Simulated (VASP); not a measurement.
# Cr (I4/mmm) in VASP: a series of runs

Cr is run at these levels: PBEsol; tasks: single point.

Program: VASP 6.6.1. These are calculated values, not measurements. Logs are shortened: lines on timing, memory, paths and dates and some standing lists are left out, and cuts for length are marked.

## (1) The cell of the first run

Symmetry: I4/mmm, No. 139, tetragonal system. The conventional cell has a = 3.028 Å, b = 3.028 Å, c = 2.956 Å, α = 90.00°, β = 90.00°, γ = 90.00°. Cr (site symmetry 4/mmm) has 14 Cr at 2.60 to 3.03 Å within 3.4 Å.

## (2) Single point, PBEsol (strain +0.050 along x and y, +0.025 along z)

INCAR

```
  ALGO = Fast
  EDIFF = 1E-6
  ENCUT = 520
  GGA = PS
  ISIF = 2
  ISMEAR = 0
  LASPH = True
  LCHARG = False
  LREAL = False
  LWAVE = False
  NBANDS = 12
  NELM = 60
  PREC = Accurate
  SIGMA = 0.15
```

KPOINTS

```
k-points
0
Gamma
  24 24 24
```

POSCAR

```
Cr
1.0
   -1.5140475000      1.5140475000      1.4779987500
    1.5140475000     -1.5140475000      1.4779987500
    1.5140475000      1.5140475000     -1.4779987500
Cr
1
Direct
    0.0000000000      0.0000000000      0.0000000000
```

Potentials or basis: VASP PAW PBE potentials, release 64 (Cr_pv).

The run is started by

```sh
$ cat potpaw_PBE.64/Cr_pv/POTCAR > POTCAR
$ mpirun -np 1 vasp_std > vasp.out
```

OUTCAR:

```text
EDIFF = 1E-6
   ENCUT = 520
   GGA = PS
   ISIF = 2
   ISMEAR = 0
   LASPH = True
   LREAL = False
   NELM = 60
   PREC = Accurate

 ion  position               nearest neighbor table
   1  0.000  0.000  0.000-

  LATTYP: Found a body centered tetragonal cell.
 ALAT       =     3.0280950000
 C/A-ratio  =     0.9761904762

  Lattice vectors:

 A1 = (  -1.5140475000,   1.5140475000,   1.4779987500)
 A2 = (   1.5140475000,  -1.5140475000,   1.4779987500)
 A3 = (   1.5140475000,   1.5140475000,  -1.4779987500)

Analysis of symmetry for initial positions (statically):
=====================================================================
 Subroutine PRICEL returns:
 Original cell was already a primitive cell.

 Routine SETGRP: Setting up the symmetry group for a
 body centered tetragonal supercell.

 Subroutine GETGRP returns: Found 16 space group operations
 (whereof 16 operations were pure point group operations)
 out of a pool of 16 trial point group operations.

The static configuration has the point symmetry D_4h.

Analysis of symmetry for dynamics (positions and initial velocities):
=====================================================================
 Subroutine PRICEL returns:
 Original cell was already a primitive cell.

 Routine SETGRP: Setting up the symmetry group for a
 body centered tetragonal supercell.

 Subroutine GETGRP returns: Found 16 space group operations
 (whereof 16 operations were pure point group operations)
 out of a pool of 16 trial point group operations.

The dynamic configuration has the point symmetry D_4h.

 Subroutine INISYM returns: Found 16 space group operations
 (whereof 16 operations are pure point group operations),
 and found     1 'primitive' translations

----------------------------------------------------------------------------------------

                                     Primitive cell

  volume of cell :      13.5523

  direct lattice vectors                    reciprocal lattice vectors
    -1.514047500  1.514047500  1.477998750     0.000000000  0.330240630  0.338295279
     1.514047500 -1.514047500  1.477998750     0.330240630  0.000000000  0.338295279
     1.514047500  1.514047500 -1.477998750     0.330240630  0.330240630  0.000000000

  length of vectors
     2.601760936  2.601760936  2.601760936     0.472760584  0.472760584  0.467030778

  position of ions in fractional coordinates (direct lattice)
     0.000000000  0.000000000  0.000000000

  ion indices of the primitive-cell ions
   primitive index   ion index
                 1           1

----------------------------------------------------------------------------------------

 KPOINTS: k-points

Automatic generation of k-mesh.
 Grid dimensions read from file:
 generate k-points for:   24   24   24

 Generating k-lattice:

  Cartesian coordinates                     Fractional coordinates (reciprocal lattice)
     0.000000000  0.013760026  0.014095637     0.041666667 -0.000000000  0.000000000
     0.013760026  0.000000000  0.014095637    -0.000000000  0.041666667  0.000000000
     0.013760026  0.013760026  0.000000000     0.000000000  0.000000000  0.041666667

  Length of vectors
     0.019698358  0.019698358  0.019459616

  Shift w.r.t. Gamma in fractional coordinates (k-lattice)
     0.000000000  0.000000000  0.000000000

 Subroutine IBZKPT returns following result:
 ===========================================

 Found   1063 irreducible k-points:

 Following reciprocal coordinates:
            Coordinates               Weight
  0.000000  0.000000  0.000000      1.000000
  0.041667  0.000000  0.000000      8.000000
  0.083333  0.000000  0.000000      8.000000
  0.125000  0.000000  0.000000      8.000000
  0.166667  0.000000  0.000000      8.000000
  0.208333  0.000000 -0.000000      8.000000
[... 16 lines left out ...]
  0.416667  0.041667  0.000000     16.000000
  0.458333  0.041667 -0.000000     16.000000
 [... further k-points ...]
   k-points           NKPTS =   1063   k-points in BZ     NKDIM =   1063   number of bands    NBANDS=     12
   number of dos      NEDOS =    301   number of ions     NIONS =      1
   total plane-waves  NPLWV =   8000
   dimension x,y,z NGX =    20 NGY =   20 NGZ =   20
   dimension x,y,z NGXF=    40 NGYF=   40 NGZF=   40
   ions per type =               1
   NGX,Y,Z   is equivalent  to a cutoff of  12.78, 12.78, 12.78 a.u.
   NGXF,Y,Z  is equivalent  to a cutoff of  25.56, 25.56, 25.56 a.u.
 SYSTEM =  unknown system
   PREC   = accura    normal or accurate (medium, high low for compatibility)
   ISTART =      0    job   : 0-new  1-cont  2-samecut
   ICHARG =      2    charge: 1-file 2-atom 10-const
   ISPIN  =      1    spin polarized calculation?
   LNONCOLLINEAR =      F non collinear calculations
   LSORBIT =      F    spin-orbit coupling
   LASPH  =      T    aspherical Exc in radial PAW
   ENCUT  =  520.0 eV  38.22 Ry    6.18 a.u.   4.84  4.84  4.84*2*pi/ulx,y,z
   NELM   =     60;   NELMIN=  2; NELMDL= -5     # of ELM steps
   EDIFF  = 0.1E-05   stopping-criterion for ELM
   LREAL  =      F    real-space projection
   EDIFFG = 0.1E-04   stopping-criterion for IOM
   NSW    =      0    number of steps for IOM
   IBRION =     -1    ionic relax: 0-MD 1-quasi-New 2-CG
   NFREE  =      0    steps in history (QN), initial steepest desc. (CG)
   ISIF   =      2    stress and relaxation
   ISYM   =      2    0-nonsym 1-usesym 2-fastsym
   POTIM  = 0.5000    time-step for ionic-motion
   TEBEG  =    0.0;   TEEND  =   0.0 temperature during run
   PSTRESS=    0.0 pullay stress
   NELECT =      12.0000    total number of electrons
   NUPDOWN=      -1.0000    fix difference up-down
   EMIN   =  10.00;   EMAX   =-10.00  energy-range for DOS
   EFERMI =   0.00;   METHOD = LEGACY
   ISMEAR =     0;   SIGMA  =   0.15  broadening in eV -4-tet -1-fermi 0-gaus
   EFERMI_NEDOS =   21; number of points for ismear=-14 and -15
   IALGO  =     68    algorithm
   IMIX   =      4    mixing-type and parameters
     AMIX     =   0.40;   BMIX     =  1.00
     AMIX_MAG =   1.60;   BMIX_MAG =  1.00
  volume/ion in A,a.u.               =      13.55        91.46
  Fermi-wavevector in a.u.,A,eV,Ry     =   1.572042  2.970729 33.624309  2.471317
  Thomas-Fermi vector in A             =   2.673536
   LORBIT       =      0    0 simple, 1 ext, 2 COOP (PROOUT), +10 PAW based schemes
   GGA     = PS    functional components
   LHFCALC =     F    Hartree Fock is set to
   AEXX    =    0.0000 exact exchange contribution
   IVDW    =     0    specifies the selected vdW correction
   LEPSILON=     F    determine dielectric tensor
   LRPA    =     F    only Hartree local field effects (RPA)
 non-spin polarized calculation
 RMM-DIIS sequential band-by-band and
 Gauss-broadening in eV      SIGMA  =   0.15
  energy-cutoff  :      520.00
  volume of cell :       13.55
 maximum number of plane-waves:       378
   NGX =  9   NGY =  9   NGZ =  9

 number of electron      11.9999993 magnetization

 Free energy of the ion-electron system (eV)
  ---------------------------------------------------
  ext. energy  EPLUGINS =         0.00000000
  ---------------------------------------------------
  free energy    TOTEN  =        -9.91436670 eV

  energy without entropy =       -9.90564509  energy(sigma->0) =       -9.91000590

 E-fermi :   8.7009     XC(G=0): -12.9211

 val. band max:        8.6992847280   @ k =  -0.1250  -0.2083   0.1250
 cond. band min:       8.7040653813   @ k =  -0.2083  -0.3333   0.2083
 fundamental gap:      0.0047806533
 Fermi energy:         8.7009257669

 k-point     1 :       0.0000    0.0000    0.0000
  band No.  band energies     occupation
      1     -34.0722      2.00000
      2     -34.0722      2.00000
      3     -34.0601      2.00000
      4       1.4358      2.00000
      5       7.8678      2.00000
      6       8.0318      2.00000
      7       8.0318      2.00000
      8       9.5223      0.00000
      9       9.6859      0.00000
     10      15.7182      0.00000
     11      29.5821      0.00000
     12      29.5829      0.00000

 k-point     2 :       0.0417    0.0000    0.0000
  band No.  band energies     occupation
      1     -34.0787      2.00000
      2     -34.0753      2.00000
      3     -34.0634      2.00000
      4       1.5031      2.00000
      5       7.8718      2.00000
      6       8.0276      2.00000
      7       8.0456      2.00000
      8       9.5185      0.00000
      9       9.6667      0.00000
     10      15.7181      0.00000
     11      29.4487      0.00000
     12      29.6082      0.00000

 k-point     3 :       0.0833    0.0000    0.0000
  band No.  band energies     occupation
      1     -34.1051      2.00000
      2     -34.0846      2.00000
      3     -34.0657      2.00000
      4       1.7026      2.00000
      5       7.8350      2.00000
      6       8.0107      2.00000
      7       8.1366      2.00000
      8       9.4981      0.00000
      9       9.6278      0.00000
     10      15.7181      0.00000
     11      28.9074      0.00000
     12      29.6719      0.00000
[... 286 lines left out ...]
 k-point    23 :       0.4167    0.0417    0.0000
  band No.  band energies     occupation
      1     -34.5945      2.00000
      2     -34.2503      2.00000
      3     -34.0759      2.00000
      4       5.0051      2.00000
      5       6.7267      2.00000
      6       8.9250      0.03464
      7       9.6417      0.00000
      8       9.9842      0.00000
      9      10.9613      0.00000
     10      15.7135      0.00000
     11      17.6182      0.00000
     12      24.5620      0.00000

 k-point    24 :       0.4583    0.0417   -0.0000
  band No.  band energies     occupation
      1     -34.6119      2.00000
      2     -34.2566      2.00000
      3     -34.0759      2.00000
      4       5.0257      2.00000
      5       6.6888      2.00000
      6       9.2224      0.00000
      7       9.6424      0.00000
      8      10.0575      0.00000
      9      11.1246      0.00000
     10      15.7108      0.00000
     11      17.0187      0.00000
     12      24.3975      0.00000

 [... further k-points ...]
[... 5 lines left out ...]
  --------------------------------------------------------------------------------------
  -------------------------------------------------------------------------------------
  Total       -3.2308236     -3.2308236     -2.7457564      0.0000000     -0.0000000      0.0000000
  in kB     -381.9537377   -381.9537377   -324.6082355      0.0000000     -0.0000000      0.0000000
  external PRESSURE =    -362.8385703 kB  Pullay stress =       0.0000000 kB

 VOLUME and BASIS-vectors are now :
 -----------------------------------------------------------------------------
  energy-cutoff  :      520.00
  volume of cell :       13.55
      direct lattice vectors                 reciprocal lattice vectors
    -1.514047500  1.514047500  1.477998750     0.000000000  0.330240630  0.338295279
     1.514047500 -1.514047500  1.477998750     0.330240630  0.000000000  0.338295279
     1.514047500  1.514047500 -1.477998750     0.330240630  0.330240630  0.000000000

 POSITION                                       TOTAL-FORCE (eV/Angst)
 -----------------------------------------------------------------------------------
      0.00000      0.00000      0.00000        -0.000000      0.000000      0.000000
 -----------------------------------------------------------------------------------
    total drift:                                0.000000     -0.000000      0.000000

  FREE ENERGIE OF THE ION-ELECTRON SYSTEM (eV)
  ---------------------------------------------------
  free  energy   TOTEN  =        -9.9143666978 eV

  energy  without entropy=       -9.9056450939  energy(sigma->0) =       -9.91000590
```

It took 89 s on 1 thread of Intel Xeon Platinum 8488C (Sapphire Rapids), shared host; peak memory 0.24 GiB.

Results:

```yaml
Free_energy: -9.9144 eV
Pressure: -36.3 GPa
Band_gap_on_the_k_mesh: zero (band 6 reaches 10.66 eV, above the bottom of band 7 at 8.02 eV)
```

Caveat: the cell differs from its parent crystal (strain +0.050 along x and y, +0.025 along z); the PAW data sets were made with another functional, which shifts forces and pressure a little; the run has no spin polarisation. Spin polarisation is off, so any magnetic state and its effect on volume and gap are missing.

## (3) Single point, PBEsol (strain -0.050 along x and y, -0.025 along z)

INCAR

```
SYSTEM = Cr
PREC     = Accurate       ! precision mode
ENCUT    = 520            ! plane-wave cutoff, eV
EDIFF    = 1E-6           ! SCF threshold, eV
ISMEAR   = 0              ! smearing method
SIGMA    = 0.15           ! smearing width, eV
LREAL    = .False.        ! projectors in reciprocal space
LASPH    = .True.         ! aspherical terms in the spheres
NELM     = 100            ! most SCF steps
ALGO     = Normal         ! electronic algorithm
ISIF     = 2              ! what is computed and relaxed
LWAVE    = .False.        ! write WAVECAR
LCHARG   = .False.        ! write CHGCAR
GGA      = PS             ! functional
NBANDS   = 12             ! bands
```

KPOINTS

```
regular mesh
0
Gamma
  24 24 24
  0 0 0
```

POSCAR

```
Cr
1.0
   -1.3698525000      1.3698525000      1.4059012500
    1.3698525000     -1.3698525000      1.4059012500
    1.3698525000      1.3698525000     -1.4059012500
Cr
1
Direct
    0.0000000000      0.0000000000      0.0000000000
```

Potentials or basis: VASP PAW PBE potentials, release 64 (Cr_pv).

The run is started by

```sh
$ cat potpaw_PBE.64/Cr_pv/POTCAR > POTCAR
$ mpirun -np 1 vasp_std > vasp.out
```

Run time: 60 s. Hardware: 1 thread of Intel Xeon Platinum 8488C (Sapphire Rapids), shared host; peak memory 0.21 GiB.

It converged, with:

| Property | Result |
| --- | --- |
| Free energy | -10.2118 eV |
| Pressure | 16.8 GPa |
| Band gap on the k mesh | zero (band 6 reaches 14.93 eV, above the bottom of band 7 at 11.28 eV) |

Stress tensor (GPa, compression positive):
```
20.51  0.00  0.00
 0.00 20.51  0.00
 0.00  0.00  9.44
```

Levels at points of the mesh, in eV from the Fermi level:
| k point | band 3 | band 4 | band 5 | band 6 | band 7 | band 8 | band 9 | band 10 |
| --- | --- | --- | --- | --- | --- | --- | --- | --- |
| (0.00, 0.00, 0.00) | -42.47 | -8.22 | -1.14 | -1.14 | -0.90 | 1.09 | 1.34 | 7.12 |
| (0.50, 0.00, 0.00) | -42.48 | -4.94 | -2.73 | 1.12 | 1.26 | 1.62 | 3.21 | 7.12 |
| (0.50, 0.50, 0.00) | -42.50 | -4.99 | -3.01 | 1.42 | 1.52 | 1.71 | 3.25 | 7.12 |
| (0.50, 0.50, 0.50) | -43.28 | -5.02 | -4.92 | 2.73 | 2.79 | 2.79 | 7.12 | 10.75 |

Caveat: the cell differs from its parent crystal (strain -0.050 along x and y, -0.025 along z); the PAW data sets were made with another functional, which shifts forces and pressure a little; the run has no spin polarisation. Spin polarisation is off, so any magnetic state and its effect on volume and gap are missing.

## (4) Single point, PBEsol (strain -0.050 along x and y, +0.000 along z)

INCAR

```
SYSTEM = Cr
PREC = Accurate ; ENCUT = 520
EDIFF = 1E-6 ; ISMEAR = 0
SIGMA = 0.15 ; LREAL = .FALSE.
LASPH = .TRUE. ; NELM = 60
ALGO = Normal ; ISIF = 2
LWAVE = .FALSE. ; LCHARG = .TRUE.
GGA = PS ; LELF = .TRUE.
LVHAR = .TRUE. ; NBANDS = 12
```

KPOINTS

```
Automatic mesh
0
G
  24 24 24
  0 0 0
```

POSCAR

```
Cr
1.0
   -1.3698525000      1.3698525000      1.4419500000
    1.3698525000     -1.3698525000      1.4419500000
    1.3698525000      1.3698525000     -1.4419500000
Cr
1
Direct
    0.0000000000      0.0000000000      0.0000000000
```

Potentials or basis: VASP PAW PBE potentials, release 64 (Cr_pv).

The run is started by

```sh
$ cat potpaw_PBE.64/Cr_pv/POTCAR > POTCAR
$ mpirun -np 1 vasp_std > vasp.out
```

OUTCAR:

```text
SYSTEM = Cr
   PREC = Accurate
   ENCUT = 520
   EDIFF = 1E-6
   ISMEAR = 0
   LREAL = .FALSE.
   LASPH = .TRUE.
   NELM = 60
   ISIF = 2
   GGA = PS

 ion  position               nearest neighbor table
   1  0.000  0.000  0.000-

  LATTYP: Found a body centered tetragonal cell.
 ALAT       =     2.7397050000
 C/A-ratio  =     1.0526315789

  Lattice vectors:

 A1 = (  -1.3698525000,   1.3698525000,   1.4419500000)
 A2 = (   1.3698525000,  -1.3698525000,   1.4419500000)
 A3 = (   1.3698525000,   1.3698525000,  -1.4419500000)
[... 531 lines left out ...]
      4       7.0664      2.00000
      5       9.2896      2.00000
      6      12.4847      0.00000
      7      12.7527      0.00000
      8      13.5920      0.00000
      9      15.0540      0.00000
     10      18.9122      0.00000
     11      22.4320      0.00000
     12      29.5465      0.00000

 [... further k-points ...]
[... 5 lines left out ...]
  --------------------------------------------------------------------------------------
  -------------------------------------------------------------------------------------
  Total        1.0387812      1.0387812     -0.3076439      0.0000000     -0.0000000     -0.0000000
  in kB      153.7718521    153.7718521    -45.5408498      0.0000000     -0.0000000     -0.0000000
  external PRESSURE =      87.3342848 kB  Pullay stress =       0.0000000 kB

 VOLUME and BASIS-vectors are now :
 -----------------------------------------------------------------------------
  energy-cutoff  :      520.00
  volume of cell :       10.82
      direct lattice vectors                 reciprocal lattice vectors
    -1.369852500  1.369852500  1.441950000     0.000000000  0.365002801  0.346752661
     1.369852500 -1.369852500  1.441950000     0.365002801  0.000000000  0.346752661
     1.369852500  1.369852500 -1.441950000     0.365002801  0.365002801  0.000000000

 POSITION                                       TOTAL-FORCE (eV/Angst)
 -----------------------------------------------------------------------------------
      0.00000      0.00000      0.00000        -0.000000      0.000000      0.000000
 -----------------------------------------------------------------------------------
    total drift:                                0.000000      0.000000      0.000000

  FREE ENERGIE OF THE ION-ELECTRON SYSTEM (eV)
  ---------------------------------------------------
  free  energy   TOTEN  =       -10.2156916641 eV

  energy  without entropy=      -10.2083026612  energy(sigma->0) =      -10.21199716
```

Run time: 76 s. Hardware: 1 thread of Intel Xeon Platinum 8488C (Sapphire Rapids), shared host; peak memory 0.23 GiB.

What came out:

```yaml
Free_energy: -10.2157 eV
Pressure: 8.7 GPa
Band_gap_on_the_k_mesh: zero (band 6 reaches 14.41 eV, above the bottom of band 7 at 11.04 eV)
```

Caveat: the cell differs from its parent crystal (strain -0.050 along x and y, +0.000 along z); the PAW data sets were made with another functional, which shifts forces and pressure a little; the run has no spin polarisation. Spin polarisation is off, so any magnetic state and its effect on volume and gap are missing.

## (5) Overview

| cell | gap on the mesh (eV) | pressure (GPa) |
| --- | --- | --- |
| a = 2.602 Å, angles 108.8, 108.8, 110.8°, 1 atom | none | -36.3 |
| a = 2.394 Å, angles 110.2, 110.2, 108.1°, 1 atom | none | 16.8 |
| a = 2.415 Å, angles 110.9, 110.9, 106.7°, 1 atom | none | 8.7 |

Alike in all rows: task single point; level PBEsol; potentials or basis VASP PAW PBE potentials, release 64 (Cr_pv); no spin polarisation; k mesh 24 × 24 × 24; cutoff (eV) 520; smearing gaussian 0.15 eV.

Caveats: the PAW data sets were made with another functional, which shifts forces and pressure a little; the run has no spin polarisation.

Absolute energies hang on the potentials; compare differences alone.
